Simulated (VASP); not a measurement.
# I: single point with PBE

I:

```
I
1.0
     3.63503   -2.39502    0.00000
     3.63503    2.39502    0.00000
     0.00000    0.00000    9.79344
I
4
Direct
  0.64930 0.35070 0.38440
  0.14930 0.85070 0.11560
  0.35070 0.64930 0.61560
  0.85070 0.14930 0.88440
```

| Item | Value |
| --- | --- |
| Program | VASP 6.6.1 |
| Task | single point |
| Functional | PBE |
| Potentials or basis | VASP PAW PBE potentials, release 64 (I) |
| Cutoff | 520 eV |
| k mesh | 5 × 5 × 3 |
| Occupations | fermi-dirac, width 0.05 eV |
| Spin | non-collinear spin, zero start, spin-orbit coupling |
| Starting moments | [[0.0, 0.0, 0.0], [0.0, 0.0, 0.0], [0.0, 0.0, 0.0], [0.0, 0.0, 0.0]] μB |

```yaml
Pressure: 2.0 GPa
Largest_force: 0.984 eV/Å
Net_moment: 0.00 μB per cell
Valence_electrons_inside_the_program's_atomic_spheres: I 4.23
```

Forces in eV/Å, atoms in the order of the input:
```
I    0.000 -0.475 -0.861
I    0.000 -0.475  0.861
I    0.000  0.475  0.861
I    0.000  0.475 -0.861
```

Stress tensor (GPa, compression positive):
```
1.18 0.00 0.00
0.00 1.57 0.00
0.00 0.00 3.37
```

Moments on the atoms (μB; x, y, z):
```
I   0.00 0.00 0.00
I   0.00 0.00 0.00
I   0.00 0.00 0.00
I   0.00 0.00 0.00
```

It took 2.7 min on 1 thread of Intel(R) Xeon(R) 6975P-C (Granite Rapids), on a shared host, peak memory 0.67 GiB.

Caveat: this functional lacks dispersion, which holds the molecules together, so the pressure and a relaxed volume are unreliable.
